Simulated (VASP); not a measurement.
Input of a VASP 6.6.1 run:

The input INCAR:

```
ALGO = Normal ; DIPOL = 0.5 0.5 0.493
EDIFF = 1E-7 ; EDIFFG = -0.006
ENCUT = 450 ; GGA = PE
GGA_COMPAT = False ; IBRION = 2
IDIPOL = 3 ; ISIF = 2
ISMEAR = 0 ; IVDW = 12
LASPH = True ; LCHARG = False
LDIPOL = True ; LREAL = False
LWAVE = False ; NELM = 120
NELMDL = -8 ; NELMIN = 4
NSW = 90 ; PREC = Accurate
SIGMA = 0.04
```

Contents of KPOINTS:

```
k-points
0
Gamma
  12 12 1
```

The input POSCAR:

```
ZrAs2S2
1.0
    3.5708954754      0.0000000000      0.0000000000
   -1.7854477377      3.0924861649      0.0000000000
    0.0000000000      0.0000000000     22.5000000000
S Zr As
2 1 2
Selective dynamics
Direct
    0.3333330000      0.6666670000      0.3333333333  F F T
    0.6666670000      0.3333330000      0.4622222222  T T T
    0.0000000000      0.0000000000      0.3977777778  T T T
    0.3333330000      0.6666670000      0.6044444444  F F T
    0.0000000000      0.0000000000      0.6666666667  T T T
```

Potentials or basis: VASP PAW PBE potentials, release 64 (S, Zr_sv, As).

The run is started by

```bash
$ cat potpaw_PBE.64/S/POTCAR potpaw_PBE.64/Zr_sv/POTCAR potpaw_PBE.64/As/POTCAR > POTCAR
$ mpirun -np 1 vasp_std > vasp.out
```

Problem. Estimate the dispersion energy per atom.

Solution. -0.305 eV.

Problem. Estimate the energy gained by relaxing.

Solution. 11.2 meV/atom.

Final structure:
```
S Zr As
1.0
     3.57090    0.00000    0.00000
    -1.78545    3.09249    0.00000
     0.00000    0.00000   22.50000
S Zr As
2 1 2
Cartesian
  0.0000 2.0617 7.6063
  1.7855 1.0308 10.6050
  0.0000 0.0000 9.1000
  0.0000 2.0617 13.3693
  0.0000 0.0000 14.7694
```

The PBE+D3(BJ) relaxation behind this (5 atoms in its input) needed 34 min of wall time on one MPI rank of Intel Xeon 8259CL. The host was shared with other jobs, which can slow a run.
